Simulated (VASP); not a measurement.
# InCuO (Cm) in VASP: single point with PBE

Aim: the single point of InCuO with PBE.

Program: VASP 6.6.1. These are calculated values, not measurements. Logs are shortened: lines on timing, memory, paths and dates and some standing lists are left out, and cuts for length are marked.

## (1) The cell of the first run

The structure is monoclinic, space group Cm (No. 8). Conventional cell: a = 5.409 Å, b = 5.690 Å, c = 3.217 Å, α = 90.00°, β = 90.08°, γ = 90.00°. Within 2.8 Å of In (site symmetry m) lie 2 O at 2.13 to 2.14 Å and 2 Cu at 2.64 to 2.67 Å. Cu (site symmetry m) has 1 O at 1.89 Å within 2.5 Å. O (site symmetry m) has 1 Cu at 1.89 Å and 2 In at 2.13 to 2.14 Å within 2.5 Å.

The cell was generated, and may not be a known phase.

## (2) Single point, PBE, collinear spin

INCAR

```
SYSTEM = InCuO
ALGO = Normal ; EDIFF = 1E-6
ENCUT = 600 ; GGA = PE
GGA_COMPAT = .FALSE. ; ISIF = 2
ISMEAR = 0 ; ISPIN = 2
LASPH = .TRUE. ; LCHARG = .FALSE.
LMAXMIX = 4 ; LORBIT = 11
LREAL = .FALSE. ; LWAVE = .FALSE.
MAGMOM = 0 1 0 ; NBANDS = 26
NELM = 200 ; PREC = Accurate
SIGMA = 0.15
```

KPOINTS

```
k-points
0
G
  4 4 4
  0 0 0
```

POSCAR

```
InCuO
1.0
    2.7022781271     -2.8448726171      0.1128834083
    2.7022781271      2.8448726171      0.1128834083
   -0.1295489290      0.0000000000      3.2140851651
In Cu O
1 1 1
Direct
    0.0406314859      0.0406314859     -0.0284056454
    0.6496716600      0.6496716600      0.4652779208
    0.3006968541      0.3006968541      0.4721277645
```

Potentials or basis: VASP PAW PBE potentials, release 64 (In_d, Cu, O).

Run with:

```console
> cat potpaw_PBE.64/In_d/POTCAR potpaw_PBE.64/Cu/POTCAR potpaw_PBE.64/O/POTCAR > POTCAR
> mpirun -np 1 vasp_std > vasp.out
```

OUTCAR:

```text
SYSTEM = InCuO
   EDIFF = 1E-6
   ENCUT = 600
   GGA = PE
   ISIF = 2
   ISMEAR = 0
   ISPIN = 2
   LASPH = .TRUE.
   LORBIT = 11
   LREAL = .FALSE.
   NELM = 200
   PREC = Accurate

 ion  position               nearest neighbor table
   1  0.041  0.041  0.972-   3 2.13   3 2.14   2 2.64   2 2.67   2 3.31   2 3.31   2 3.33   2 3.33

   2  0.650  0.650  0.465-   3 1.89   1 2.64   1 2.67   1 3.31   1 3.31   1 3.33   1 3.33
   3  0.301  0.301  0.472-   2 1.89   1 2.13   1 2.14

  LATTYP: Found a base centered monoclinic cell.
 ALAT       =     5.4092697252
 B/A-ratio  =     1.0518509010
 C/A-ratio  =     0.5946634406
 COS(beta)  =    -0.0014643302

  Lattice vectors:

 A1 = (  -2.7022781271,   2.8448726171,  -0.1128834083)
 A2 = (  -2.7022781271,  -2.8448726171,  -0.1128834083)
 A3 = (  -0.1295489290,   0.0000000000,   3.2140851651)

Analysis of symmetry for initial positions (statically):
=====================================================================
 Subroutine PRICEL returns:
 Original cell was already a primitive cell.

 Routine SETGRP: Setting up the symmetry group for a
 base centered monoclinic supercell.

 Subroutine GETGRP returns: Found  2 space group operations
 (whereof  2 operations were pure point group operations)
 out of a pool of  4 trial point group operations.

The static configuration has the point symmetry C_1h.

Analysis of symmetry for dynamics (positions and initial velocities):
=====================================================================
 Subroutine PRICEL returns:
 Original cell was already a primitive cell.

 Routine SETGRP: Setting up the symmetry group for a
 base centered monoclinic supercell.

 Subroutine GETGRP returns: Found  2 space group operations
 (whereof  2 operations were pure point group operations)
 out of a pool of  4 trial point group operations.

The dynamic configuration has the point symmetry C_1h.

Analysis of structural, dynamic, and magnetic symmetry:
=====================================================================
 Subroutine PRICEL returns:
 Original cell was already a primitive cell.

 Routine SETGRP: Setting up the symmetry group for a
 base centered monoclinic supercell.

 Subroutine GETGRP returns: Found  2 space group operations
 (whereof  2 operations were pure point group operations)
 out of a pool of  4 trial point group operations.

The overall configuration has the point symmetry C_1h.

 Subroutine INISYM returns: Found  2 space group operations
 (whereof  2 operations are pure point group operations),
 and found     1 'primitive' translations

----------------------------------------------------------------------------------------

                                     Primitive cell

  volume of cell :      49.5006

  direct lattice vectors                    reciprocal lattice vectors
     2.702278127 -2.844872617  0.112883408     0.184718049 -0.175754794  0.007445361
     2.702278127  2.844872617  0.112883408     0.184718049  0.175754794  0.007445361
    -0.129548929  0.000000000  3.214085165    -0.012975140  0.000000000  0.310607539

  length of vectors
     3.925347112  3.925347112  3.216694946     0.255080259  0.255080259  0.310878429

  position of ions in fractional coordinates (direct lattice)
     0.040631486  0.040631486  0.971594355
     0.649671660  0.649671660  0.465277921
     0.300696854  0.300696854  0.472127765

  ion indices of the primitive-cell ions
   primitive index   ion index
                 1           1
                 2           2
                 3           3

----------------------------------------------------------------------------------------

 KPOINTS: k-points

Automatic generation of k-mesh.
 Grid dimensions read from file:
 generate k-points for:    4    4    4

 Generating k-lattice:

  Cartesian coordinates                     Fractional coordinates (reciprocal lattice)
     0.046179512 -0.043938698  0.001861340     0.250000000  0.000000000  0.000000000
     0.046179512  0.043938698  0.001861340     0.000000000  0.250000000  0.000000000
    -0.003243785  0.000000000  0.077651885    -0.000000000 -0.000000000  0.250000000

  Length of vectors
     0.063770065  0.063770065  0.077719607

  Shift w.r.t. Gamma in fractional coordinates (k-lattice)
     0.000000000  0.000000000  0.000000000

 Subroutine IBZKPT returns following result:
 ===========================================

 Found     24 irreducible k-points:

 Following reciprocal coordinates:
            Coordinates               Weight
  0.000000  0.000000  0.000000      1.000000
  0.250000  0.000000  0.000000      4.000000
  0.500000  0.000000  0.000000      2.000000
  0.250000  0.250000  0.000000      2.000000
  0.500000  0.250000  0.000000      4.000000
 -0.250000  0.250000  0.000000      2.000000
[... 16 lines left out ...]
 -0.250000  0.250000  0.500000      2.000000
  0.500000  0.500000  0.500000      1.000000
   k-points           NKPTS =     24   k-points in BZ     NKDIM =     24   number of bands    NBANDS=     26
   number of dos      NEDOS =    301   number of ions     NIONS =      3
   total plane-waves  NPLWV =  28672
   dimension x,y,z NGX =    32 NGY =   32 NGZ =   28
   dimension x,y,z NGXF=    64 NGYF=   64 NGZF=   56
   ions per type =               1   1   1
   NGX,Y,Z   is equivalent  to a cutoff of  13.55, 13.55, 14.47 a.u.
   NGXF,Y,Z  is equivalent  to a cutoff of  27.11, 27.11, 28.94 a.u.
 SYSTEM =  InCuO
   PREC   = accura    normal or accurate (medium, high low for compatibility)
   ISTART =      0    job   : 0-new  1-cont  2-samecut
   ICHARG =      2    charge: 1-file 2-atom 10-const
   ISPIN  =      2    spin polarized calculation?
   LNONCOLLINEAR =      F non collinear calculations
   LSORBIT =      F    spin-orbit coupling
   LASPH  =      T    aspherical Exc in radial PAW
   ENCUT  =  600.0 eV  44.10 Ry    6.64 a.u.   7.84  7.84  6.42*2*pi/ulx,y,z
   NELM   =    200;   NELMIN=  2; NELMDL= -5     # of ELM steps
   EDIFF  = 0.1E-05   stopping-criterion for ELM
   LREAL  =      F    real-space projection
   EDIFFG = 0.1E-04   stopping-criterion for IOM
   NSW    =      0    number of steps for IOM
   IBRION =     -1    ionic relax: 0-MD 1-quasi-New 2-CG
   NFREE  =      0    steps in history (QN), initial steepest desc. (CG)
   ISIF   =      2    stress and relaxation
   ISYM   =      2    0-nonsym 1-usesym 2-fastsym
   POTIM  = 0.5000    time-step for ionic-motion
   TEBEG  =    0.0;   TEEND  =   0.0 temperature during run
   PSTRESS=    0.0 pullay stress
   NELECT =      30.0000    total number of electrons
   NUPDOWN=      -1.0000    fix difference up-down
   EMIN   =  10.00;   EMAX   =-10.00  energy-range for DOS
   EFERMI =   0.00;   METHOD = LEGACY
   ISMEAR =     0;   SIGMA  =   0.15  broadening in eV -4-tet -1-fermi 0-gaus
   EFERMI_NEDOS =   21; number of points for ismear=-14 and -15
   IALGO  =     38    algorithm
   IMIX   =      4    mixing-type and parameters
     AMIX     =   0.40;   BMIX     =  1.00
     AMIX_MAG =   1.60;   BMIX_MAG =  1.00
  volume/ion in A,a.u.               =      16.50       111.35
  Fermi-wavevector in a.u.,A,eV,Ry     =   1.385410  2.618045 26.114487  1.919361
  Thomas-Fermi vector in A             =   2.509823
   LORBIT       =     11    0 simple, 1 ext, 2 COOP (PROOUT), +10 PAW based schemes
   GGA     = PE    functional components
   LHFCALC =     F    Hartree Fock is set to
   AEXX    =    0.0000 exact exchange contribution
   IVDW    =     0    specifies the selected vdW correction
   LEPSILON=     F    determine dielectric tensor
   LRPA    =     F    only Hartree local field effects (RPA)
 spin polarized calculation
 Gauss-broadening in eV      SIGMA  =   0.15
  energy-cutoff  :      600.00
  volume of cell :       49.50
 maximum number of plane-waves:      1667
   NGX = 15   NGY = 15   NGZ = 13

 number of electron      30.0000002 magnetization       0.0010988

 number of electron      30.0000002 magnetization      -0.0000397

 Free energy of the ion-electron system (eV)
  ---------------------------------------------------
  ext. energy  EPLUGINS =         0.00000000
  ---------------------------------------------------
  free energy    TOTEN  =       -12.59321930 eV

  energy without entropy =      -12.58720858  energy(sigma->0) =      -12.59021394

 E-fermi :   5.7074     XC(G=0): -10.5474

 val. band max:        5.6778009308   @ k =   0.5000   0.0000   0.0000
 cond. band min:       5.7508162268   @ k =  -0.0000  -0.0000   0.5000
 fundamental gap:      0.0730152960
 Fermi energy:         5.7074294562

 spin component 1

 k-point     1 :       0.0000    0.0000    0.0000
  band No.  band energies     occupation
      1     -12.9010      1.00000
      2      -8.6463      1.00000
      3      -8.5488      1.00000
      4      -8.4651      1.00000
      5      -8.4087      1.00000
      6      -8.3907      1.00000
[... 18 lines left out ...]
     25      21.0441      0.00000
     26      22.1137      0.00000
[... 643 lines left out ...]
      3      -8.5844      1.00000
      4      -8.3843      1.00000
      5      -8.1768      1.00000
      6      -8.0221      1.00000
[... 18 lines left out ...]
     25      25.4584      0.00000
     26      25.7252      0.00000
 Fermi energy:         5.7074294562

 spin component 2

 k-point     1 :       0.0000    0.0000    0.0000
  band No.  band energies     occupation
      1     -12.9010      1.00000
      2      -8.6463      1.00000
      3      -8.5488      1.00000
      4      -8.4650      1.00000
      5      -8.4087      1.00000
      6      -8.3907      1.00000
[... 18 lines left out ...]
     25      21.0441      0.00000
     26      22.1138      0.00000
[... 644 lines left out ...]
      4      -8.3843      1.00000
      5      -8.1768      1.00000
      6      -8.0221      1.00000
[... 18 lines left out ...]
     25      25.4583      0.00000
     26      25.7252      0.00000

------------------------ aborting loop because EDIFF is reached ----------------------------------------

  FORCE on cell =-STRESS in cart. coord.  units (eV):
  Direction    XX          YY          ZZ          XY          YZ          ZX
  --------------------------------------------------------------------------------------
  -------------------------------------------------------------------------------------
  Total        0.0149204     -0.0002162     -0.0251058      0.0000000      0.0000000     -0.0229221
  in kB        0.4829247     -0.0069961     -0.8125944      0.0000000      0.0000000     -0.7419146
  external PRESSURE =      -0.1122219 kB  Pullay stress =       0.0000000 kB

 VOLUME and BASIS-vectors are now :
 -----------------------------------------------------------------------------
  energy-cutoff  :      600.00
  volume of cell :       49.50
      direct lattice vectors                 reciprocal lattice vectors
     2.702278127 -2.844872617  0.112883408     0.184718049 -0.175754794  0.007445361
     2.702278127  2.844872617  0.112883408     0.184718049  0.175754794  0.007445361
    -0.129548929  0.000000000  3.214085165    -0.012975140  0.000000000  0.310607539

 POSITION                                       TOTAL-FORCE (eV/Angst)
 -----------------------------------------------------------------------------------
      0.09373      0.00000      3.13196        -0.013704      0.000000     -0.007871
      3.45091      0.00000      1.64212         0.086149      0.000000      0.013660
      1.56397      0.00000      1.58535        -0.072445      0.000000     -0.005789
 -----------------------------------------------------------------------------------
    total drift:                                0.000896     -0.000000      0.000046

  FREE ENERGIE OF THE ION-ELECTRON SYSTEM (eV)
  ---------------------------------------------------
  free  energy   TOTEN  =       -12.5932193049 eV

  energy  without entropy=      -12.5872085823  energy(sigma->0) =      -12.59021394

 total charge

# of ion       s       p       d       tot
------------------------------------------
    1        0.886   0.573   9.921  11.380
    2        0.375   0.273   9.237   9.885
    3        1.570   3.382   0.000   4.952
--------------------------------------------------
tot          2.831   4.228  19.158  26.216

 magnetization (x)

# of ion       s       p       d       tot
------------------------------------------
    1       -0.000  -0.000  -0.000  -0.000
    2       -0.000  -0.000  -0.000  -0.000
    3        0.000   0.000   0.000   0.000
--------------------------------------------------
tot         -0.000   0.000  -0.000  -0.000
```

It took 40 s on 1 thread of Intel Xeon 8481C, shared host; peak memory 0.23 GiB.

What came out:

* Free energy: -12.5932 eV
* Pressure: 0.0 GPa
* Largest force: 0.087 eV/Å
* Band gap on the k mesh: zero (filled and empty bands overlap)
* Net moment: 0.00 μB per cell
* Valence electrons inside the program's atomic spheres: In 11.38; Cu 9.88; O 4.95

Forces in eV/Å, atoms in the order of the input:
```
In  -0.014  0.000 -0.008
Cu   0.086  0.000  0.014
O   -0.072  0.000 -0.006
```

Stress tensor (GPa, compression positive):
```
 0.05  0.00 -0.07
 0.00  0.00  0.00
-0.07  0.00 -0.08
```

Caveat: the k points lie up to 0.49 Å⁻¹ apart, too coarse for converged energies and pressures of a metal; spin-orbit coupling is left out, which moves the levels of the heavy elements. With open d or f shells a metallic result of PBE can be an artefact of self-interaction; +U or a hybrid may open a gap.

The gap in the log of VASP goes by the Fermi energy; the results here count the filled bands.